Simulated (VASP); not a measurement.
Here is a VASP 6.6.1 calculation.

Contents of POSCAR:

```
I
1.0
   -1.6338100000      1.6018210000      4.3097220000
    1.6237050000     -1.5843670000      4.2992700000
    1.6321300000      1.5826870000     -4.3031020000
I
1
Direct
    0.0032720000     -0.0208760000     -0.0127900000
```

Contents of INCAR.step1:

```
ALGO = Normal ; EDIFF = 1E-7
ENCUT = 520 ; GGA = PS
ISIF = 2 ; ISMEAR = -1
IVDW = 12 ; LASPH = T
LCHARG = T ; LREAL = F
LWAVE = F ; NBANDS = 10
NELM = 100 ; PREC = Accurate
SIGMA = 0.025
```

File KPOINTS.step1:

```
k-points
0
Gamma
  11 11 11
```

File INCAR.step2:

```
ALGO = Normal ; EDIFF = 1E-7
ENCUT = 520 ; GGA = PS
ICHARG = 11 ; ISIF = 2
ISMEAR = -5 ; IVDW = 12
LASPH = T ; LCHARG = F
LORBIT = 11 ; LREAL = F
LWAVE = F ; NEDOS = 1001
NELM = 100 ; PREC = Accurate
SIGMA = 0.025
```

Contents of KPOINTS.step2:

```
k-points
0
Gamma
  17 17 17
```

Potentials or basis: VASP PAW PBE potentials, release 64 (I).

The run is started by

```bash
$ cat potpaw_PBE.64/I/POTCAR > POTCAR
$ cp INCAR.step1 INCAR
$ cp KPOINTS.step1 KPOINTS
$ mpirun -np 1 vasp_std > vasp.out
$ cp INCAR.step2 INCAR
$ cp KPOINTS.step2 KPOINTS
$ mpirun -np 1 vasp_std > vasp.out
```

Q: What does it give for the dispersion energy per atom?

A: -0.269 eV.

Caveat: the cell differs from its parent crystal (the cell strained at random); an odd number of electrons without spin polarisation forces a metal; a magnetic or distorted state may lie lower.

The VASP run behind this took 6.4 min on one MPI rank of Intel Xeon 6975P-C (Granite Rapids). The host was shared with other jobs.
